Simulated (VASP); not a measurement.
Input of a VASP 6.6.1 run:

The input INCAR:

```
ALGO = Normal
EDIFF = 1E-6
ENCUT = 500
GGA = PE
GGA_COMPAT = F
ISIF = 2
ISMEAR = 0
LASPH = T
LCHARG = T
LELF = T
LREAL = F
LVHAR = T
LWAVE = F
NBANDS = 25
NELM = 120
PREC = Accurate
SIGMA = 0.15
```

File KPOINTS:

```
k-points
0
Gamma
  3 3 2
```

File POSCAR:

```
SnH2
1.0
    5.0906824931     -0.0000000033      0.0000000000
   -2.5453412437      4.4086603633      0.0000000000
    0.0000000000      0.0000000000      5.4340788628
Sn H
2 4
Direct
    0.3333333333      0.6666666667      0.0000000000
    0.6666666667      0.3333333333      0.0000000000
    0.3333333333      0.6666666667      0.5745180657
    0.3333333333      0.6666666667      0.4254819343
    0.6666666667      0.3333333333      0.4254819343
    0.6666666667      0.3333333333      0.5745180657
```

Potentials or basis: VASP PAW PBE potentials, release 64 (Sn_d, H).

Command:

```bash
$ cat potpaw_PBE.64/Sn_d/POTCAR potpaw_PBE.64/H/POTCAR > POTCAR
$ mpirun -np 1 vasp_std > vasp.out
```

Problem. What does it give for the largest force?

Solution. 0.038 eV/Å.

Problem. What does it give for the pressure?

Solution. 0.2 GPa.

Problem. Predict the band gap on the k mesh.

Solution. Zero (band 16 reaches 4.30 eV, above the bottom of band 17 at 0.89 eV).

Forces in eV/Å, atoms in the order of the input:
```
Sn   0.000  0.000  0.000
Sn   0.000  0.000  0.000
H    0.000  0.000  0.038
H    0.000  0.000 -0.038
H    0.000  0.000 -0.038
H    0.000  0.000  0.038
```

Caveat: the k points lie up to 0.58 Å⁻¹ apart; spin-orbit coupling is left out, which moves the levels of the heavy elements.

Cost: the PBE single point behind this (6 atoms in its input) took 44 s on one MPI rank of Intel Xeon 8259CL. The host was shared with other jobs.
